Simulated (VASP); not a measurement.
# La3Fe (Im-3m) in VASP: single point with PBE

Aim: the single point of La3Fe with PBE.

All numbers are computed with VASP 6.6.1; they aren't measurements. Logs are shortened: lines on timing, memory, paths and dates and some standing lists are left out, and cuts for length are marked.

### Step 1. The cell of the first run

The structure is cubic, space group Im-3m (No. 229). The conventional cell has a = 6.251 Å, b = 6.251 Å, c = 6.251 Å, α = 90.00°, β = 90.00°, γ = 90.00°. Within 4.1 Å of La (site symmetry 4/mmm) lie 4 La at 3.13 Å and 2 Fe at 3.13 Å. Within 4.1 Å of Fe (site symmetry m-3m) lie 6 La at 3.13 Å.

The cell was generated, and may not be a known phase.

### Step 2. Single point, PBE, collinear spin, ferromagnetic start

Input file INCAR:

```
  PREC = Accurate
  ENCUT = 520
  EDIFF = 1E-6
  ISMEAR = 0
  SIGMA = 0.1
  LREAL = F
  LASPH = T
  NELM = 150
  ALGO = Normal
  ISIF = 2
  LWAVE = F
  LCHARG = T
  ISPIN = 2
  MAGMOM = 0 0 0 4
  LORBIT = 11
  LMAXMIX = 6
  GGA = PE
  LELF = T
  LVHAR = T
  NBANDS = 32
```

Input file KPOINTS:

```
Automatic mesh
0
Gamma
  4 4 4
```

Input file POSCAR:

```
La3Fe
1.0
   -3.1252571083      3.1252571083      3.1252571083
    3.1252571083     -3.1252571083      3.1252571083
    3.1252571083      3.1252571083     -3.1252571083
La Fe
3 1
Direct
    0.0000000000      0.5000000000      0.5000000000
    0.5000000000      0.0000000000      0.5000000000
    0.5000000000      0.5000000000      0.0000000000
    0.0000000000      0.0000000000      0.0000000000
```

Potentials or basis: VASP PAW PBE potentials, release 64 (La, Fe).

Started as:

```sh
$ cat potpaw_PBE.64/La/POTCAR potpaw_PBE.64/Fe/POTCAR > POTCAR
$ mpirun -np 1 vasp_std > vasp.out
```

OUTCAR:

```text
PREC = Accurate
   ENCUT = 520
   EDIFF = 1E-6
   ISMEAR = 0
   LREAL = F
   LASPH = T
   NELM = 150
   ISIF = 2
   ISPIN = 2
   LORBIT = 11
   GGA = PE

 ion  position               nearest neighbor table
   1  0.000  0.500  0.500-   2 3.13   3 3.13   4 3.13   4 3.13   3 3.13   2 3.13
   2  0.500  0.000  0.500-   1 3.13   3 3.13   4 3.13   3 3.13   4 3.13   1 3.13
   3  0.500  0.500  0.000-   1 3.13   2 3.13   4 3.13   2 3.13   1 3.13   4 3.13
   4  0.000  0.000  0.000-   1 3.13   2 3.13   3 3.13   1 3.13   2 3.13   3 3.13

  LATTYP: Found a body centered cubic cell.
 ALAT       =     6.2505142166

  Lattice vectors:

 A1 = (  -3.1252571083,   3.1252571083,   3.1252571083)
 A2 = (   3.1252571083,  -3.1252571083,   3.1252571083)
 A3 = (   3.1252571083,   3.1252571083,  -3.1252571083)

Analysis of symmetry for initial positions (statically):
=====================================================================
 Subroutine PRICEL returns:
 Original cell was already a primitive cell.

 Routine SETGRP: Setting up the symmetry group for a
 body centered cubic supercell.

 Subroutine GETGRP returns: Found 48 space group operations
 (whereof 48 operations were pure point group operations)
 out of a pool of 48 trial point group operations.

The static configuration has the point symmetry O_h .

Analysis of symmetry for dynamics (positions and initial velocities):
=====================================================================
 Subroutine PRICEL returns:
 Original cell was already a primitive cell.

 Routine SETGRP: Setting up the symmetry group for a
 body centered cubic supercell.

 Subroutine GETGRP returns: Found 48 space group operations
 (whereof 48 operations were pure point group operations)
 out of a pool of 48 trial point group operations.

The dynamic configuration has the point symmetry O_h .

Analysis of structural, dynamic, and magnetic symmetry:
=====================================================================
 Subroutine PRICEL returns:
 Original cell was already a primitive cell.

 Routine SETGRP: Setting up the symmetry group for a
 body centered cubic supercell.

 Subroutine GETGRP returns: Found 48 space group operations
 (whereof 48 operations were pure point group operations)
 out of a pool of 48 trial point group operations.

The overall configuration has the point symmetry O_h .

 Subroutine INISYM returns: Found 48 space group operations
 (whereof 48 operations are pure point group operations),
 and found     1 'primitive' translations

----------------------------------------------------------------------------------------

                                     Primitive cell

  volume of cell :     122.1004

  direct lattice vectors                    reciprocal lattice vectors
    -3.125257108  3.125257108  3.125257108     0.000000000  0.159986837  0.159986837
     3.125257108 -3.125257108  3.125257108     0.159986837  0.000000000  0.159986837
     3.125257108  3.125257108 -3.125257108     0.159986837  0.159986837  0.000000000

  length of vectors
     5.413104098  5.413104098  5.413104098     0.226255555  0.226255555  0.226255555

  position of ions in fractional coordinates (direct lattice)
     0.000000000  0.500000000  0.500000000
     0.500000000  0.000000000  0.500000000
     0.500000000  0.500000000  0.000000000
     0.000000000  0.000000000  0.000000000

  ion indices of the primitive-cell ions
   primitive index   ion index
                 1           1
                 2           2
                 3           3
                 4           4

----------------------------------------------------------------------------------------

 KPOINTS: Automatic mesh

Automatic generation of k-mesh.
 Grid dimensions read from file:
 generate k-points for:    4    4    4

 Generating k-lattice:

  Cartesian coordinates                     Fractional coordinates (reciprocal lattice)
     0.000000000  0.039996709  0.039996709     0.250000000  0.000000000  0.000000000
     0.039996709  0.000000000  0.039996709     0.000000000  0.250000000  0.000000000
     0.039996709  0.039996709  0.000000000     0.000000000  0.000000000  0.250000000

  Length of vectors
     0.056563889  0.056563889  0.056563889

  Shift w.r.t. Gamma in fractional coordinates (k-lattice)
     0.000000000  0.000000000  0.000000000

 Subroutine IBZKPT returns following result:
 ===========================================

 Found      8 irreducible k-points:

 Following reciprocal coordinates:
            Coordinates               Weight
  0.000000  0.000000  0.000000      1.000000
  0.250000  0.000000  0.000000     12.000000
  0.500000  0.000000  0.000000      6.000000
  0.250000  0.250000  0.000000     24.000000
  0.250000  0.250000  0.250000      2.000000
 -0.250000  0.250000  0.250000      6.000000
  0.500000  0.500000  0.250000     12.000000
  0.500000  0.500000  0.500000      1.000000
   k-points           NKPTS =      8   k-points in BZ     NKDIM =      8   number of bands    NBANDS=     32
   number of dos      NEDOS =    301   number of ions     NIONS =      4
   total plane-waves  NPLWV =  64000
   dimension x,y,z NGX =    40 NGY =   40 NGZ =   40
   dimension x,y,z NGXF=    80 NGYF=   80 NGZF=   80
   ions per type =               3   1
   NGX,Y,Z   is equivalent  to a cutoff of  12.28, 12.28, 12.28 a.u.
   NGXF,Y,Z  is equivalent  to a cutoff of  24.57, 24.57, 24.57 a.u.
 SYSTEM =  unknown system
   PREC   = accura    normal or accurate (medium, high low for compatibility)
   ISTART =      0    job   : 0-new  1-cont  2-samecut
   ICHARG =      2    charge: 1-file 2-atom 10-const
   ISPIN  =      2    spin polarized calculation?
   LNONCOLLINEAR =      F non collinear calculations
   LSORBIT =      F    spin-orbit coupling
   LASPH  =      T    aspherical Exc in radial PAW
   ENCUT  =  520.0 eV  38.22 Ry    6.18 a.u.  10.06 10.06 10.06*2*pi/ulx,y,z
   NELM   =    150;   NELMIN=  2; NELMDL= -5     # of ELM steps
   EDIFF  = 0.1E-05   stopping-criterion for ELM
   LREAL  =      F    real-space projection
[... 7 lines left out ...]
   TEBEG  =    0.0;   TEEND  =   0.0 temperature during run
   PSTRESS=    0.0 pullay stress
   NELECT =      41.0000    total number of electrons
   NUPDOWN=      -1.0000    fix difference up-down
   EMIN   =  10.00;   EMAX   =-10.00  energy-range for DOS
   EFERMI =   0.00;   METHOD = LEGACY
   ISMEAR =     0;   SIGMA  =   0.10  broadening in eV -4-tet -1-fermi 0-gaus
   EFERMI_NEDOS =   21; number of points for ismear=-14 and -15
   IALGO  =     38    algorithm
   IMIX   =      4    mixing-type and parameters
     AMIX     =   0.40;   BMIX     =  1.00
     AMIX_MAG =   1.60;   BMIX_MAG =  1.00
  volume/ion in A,a.u.               =      30.53       205.99
  Fermi-wavevector in a.u.,A,eV,Ry     =   1.137881  2.150284 17.616474  1.294774
  Thomas-Fermi vector in A             =   2.274586
   LORBIT       =     11    0 simple, 1 ext, 2 COOP (PROOUT), +10 PAW based schemes
   GGA     = PE    functional components
   LHFCALC =     F    Hartree Fock is set to
   AEXX    =    0.0000 exact exchange contribution
   IVDW    =     0    specifies the selected vdW correction
   LEPSILON=     F    determine dielectric tensor
   LRPA    =     F    only Hartree local field effects (RPA)
 spin polarized calculation
 Gauss-broadening in eV      SIGMA  =   0.10
  energy-cutoff  :      520.00
  volume of cell :      122.10
 maximum number of plane-waves:      3352
   NGX = 21   NGY = 21   NGZ = 21

 number of electron      41.0000013 magnetization       2.7792798

 Free energy of the ion-electron system (eV)
  ---------------------------------------------------
  ext. energy  EPLUGINS =         0.00000000
  ---------------------------------------------------
  free energy    TOTEN  =       -19.98037008 eV

  energy without entropy =      -19.94091847  energy(sigma->0) =      -19.96064427

 E-fermi :   7.4991     XC(G=0):  -9.8950

 val. band max:        7.4811879096   @ k =   0.0000   0.0000   0.0000
 cond. band min:       7.5000059307   @ k =   0.5000   0.0000   0.0000
 fundamental gap:      0.0188180211
 Fermi energy:         7.4990862856

 spin component 1

 k-point     1 :       0.0000    0.0000    0.0000
  band No.  band energies     occupation
      1     -25.5516      1.00000
      2     -24.8964      1.00000
      3     -24.8964      1.00000
      4     -10.3541      1.00000
      5     -10.3541      1.00000
      6     -10.3541      1.00000
[... 24 lines left out ...]
     31       9.4738      0.00000
     32       9.4738      0.00000

 k-point     2 :       0.2500    0.0000    0.0000
  band No.  band energies     occupation
      1     -25.4707      1.00000
      2     -24.9856      1.00000
      3     -24.9025      1.00000
      4     -10.3671      1.00000
      5     -10.0212      1.00000
      6     -10.0082      1.00000
[... 24 lines left out ...]
     31       9.2775      0.00000
     32       9.4452      0.00000
[... 173 lines left out ...]
     31       9.2645      0.00000
     32       9.2821      0.00000

 k-point     8 :       0.5000    0.5000    0.5000
  band No.  band energies     occupation
      1     -25.3211      1.00000
      2     -25.3211      1.00000
      3     -24.6998      1.00000
      4     -10.4637      1.00000
      5     -10.4637      1.00000
      6     -10.4637      1.00000
[... 24 lines left out ...]
     31       9.0842      0.00000
     32       9.4121      0.00000
 Fermi energy:         7.4990862856

 spin component 2

 k-point     1 :       0.0000    0.0000    0.0000
  band No.  band energies     occupation
      1     -25.5636      1.00000
      2     -24.9078      1.00000
      3     -24.9078      1.00000
      4     -10.3685      1.00000
      5     -10.3685      1.00000
      6     -10.3685      1.00000
[... 24 lines left out ...]
     31       9.5005      0.00000
     32       9.5005      0.00000

 k-point     2 :       0.2500    0.0000    0.0000
  band No.  band energies     occupation
      1     -25.4826      1.00000
      2     -24.9971      1.00000
      3     -24.9139      1.00000
      4     -10.3815      1.00000
      5     -10.0353      1.00000
      6     -10.0223      1.00000
[... 24 lines left out ...]
     31       9.4138      0.00000
     32       9.4513      0.00000
[... 173 lines left out ...]
     31       9.2752      0.00000
     32       9.3400      0.00000

 k-point     8 :       0.5000    0.5000    0.5000
  band No.  band energies     occupation
      1     -25.3329      1.00000
      2     -25.3329      1.00000
      3     -24.7110      1.00000
      4     -10.4795      1.00000
      5     -10.4795      1.00000
      6     -10.4795      1.00000
[... 24 lines left out ...]
     31       9.0854      0.00000
     32       9.4412      0.00000

------------------------ aborting loop because EDIFF is reached ----------------------------------------

  FORCE on cell =-STRESS in cart. coord.  units (eV):
  Direction    XX          YY          ZZ          XY          YZ          ZX
  --------------------------------------------------------------------------------------
  -------------------------------------------------------------------------------------
  Total        0.0042261      0.0042261      0.0042261     -0.0000000      0.0000000      0.0000000
  in kB        0.0554546      0.0554546      0.0554546     -0.0000000      0.0000000      0.0000000
  external PRESSURE =       0.0554546 kB  Pullay stress =       0.0000000 kB

 VOLUME and BASIS-vectors are now :
 -----------------------------------------------------------------------------
  energy-cutoff  :      520.00
  volume of cell :      122.10
      direct lattice vectors                 reciprocal lattice vectors
    -3.125257108  3.125257108  3.125257108     0.000000000  0.159986837  0.159986837
     3.125257108 -3.125257108  3.125257108     0.159986837  0.000000000  0.159986837
     3.125257108  3.125257108 -3.125257108     0.159986837  0.159986837  0.000000000

 POSITION                                       TOTAL-FORCE (eV/Angst)
 -----------------------------------------------------------------------------------
      3.12526      0.00000      0.00000        -0.000000      0.000000      0.000000
      0.00000      3.12526      0.00000         0.000000     -0.000000     -0.000000
      0.00000      0.00000      3.12526        -0.000000      0.000000     -0.000000
      0.00000      0.00000      0.00000         0.000000     -0.000000      0.000000
 -----------------------------------------------------------------------------------
    total drift:                               -0.000000     -0.000000      0.000000

  FREE ENERGIE OF THE ION-ELECTRON SYSTEM (eV)
  ---------------------------------------------------
  free  energy   TOTEN  =       -19.9803700752 eV

  energy  without entropy=      -19.9409184719  energy(sigma->0) =      -19.96064427

 total charge

# of ion       s       p       d       f       tot
--------------------------------------------------
    1        2.032   5.544   1.082   0.126   8.784
    2        2.032   5.544   1.082   0.126   8.784
    3        2.032   5.544   1.082   0.126   8.784
    4        0.476   0.182   6.132   0.000   6.790
--------------------------------------------------
tot          6.571  16.814   9.379   0.379  33.143

 magnetization (x)

# of ion       s       p       d       f       tot
--------------------------------------------------
    1       -0.001   0.002  -0.023  -0.015  -0.036
    2       -0.001   0.002  -0.023  -0.015  -0.036
    3       -0.001   0.002  -0.023  -0.015  -0.036
    4        0.044   0.025   2.741   0.000   2.810
--------------------------------------------------
tot          0.041   0.033   2.673  -0.044   2.702
```

Run time: 4 min. Hardware: 1 thread of Oxide Virtual Turin-like, shared host; peak memory 0.29 GiB.

Results:

```yaml
Free_energy: -19.9804 eV
Pressure: 0.0 GPa
Net_moment: 2.78 μB per cell
Site_moments: La -0.04; Fe +2.81 μB
Valence_electrons_inside_the_program's_atomic_spheres: La 8.78; Fe 6.79
```

Levels at points of the mesh, in eV from the Fermi level:
Spin up:
| k point | band 20 | band 21 | band 22 | band 23 | band 24 | band 25 |
| --- | --- | --- | --- | --- | --- | --- |
| (0.00, 0.00, 0.00) | -1.14 | -1.14 | -0.53 | -0.53 | -0.15 | 1.57 |
| (0.50, 0.00, 0.00) | -1.36 | -0.38 | 0.01 | 0.10 | 0.58 | 0.69 |
| (0.50, 0.50, 0.50) | -0.28 | -0.28 | -0.22 | -0.22 | -0.22 | 0.87 |
Spin down:
| k point | band 15 | band 16 | band 17 | band 18 | band 19 | band 20 | band 21 | band 22 | band 23 | band 24 |
| --- | --- | --- | --- | --- | --- | --- | --- | --- | --- | --- |
| (0.00, 0.00, 0.00) | -2.40 | -2.40 | -1.24 | -1.24 | -0.08 | -0.02 | -0.02 | 1.22 | 1.22 | 1.22 |
| (0.50, 0.00, 0.00) | -1.36 | -0.66 | -0.40 | -0.32 | -0.09 | 0.00 | 0.09 | 0.09 | 0.25 | 0.86 |
| (0.50, 0.50, 0.50) | -0.99 | -0.99 | -0.65 | -0.65 | -0.64 | -0.29 | -0.29 | 0.92 | 0.92 | 0.92 |

Caveat: spin-orbit coupling is left out, which moves the levels of the heavy elements.
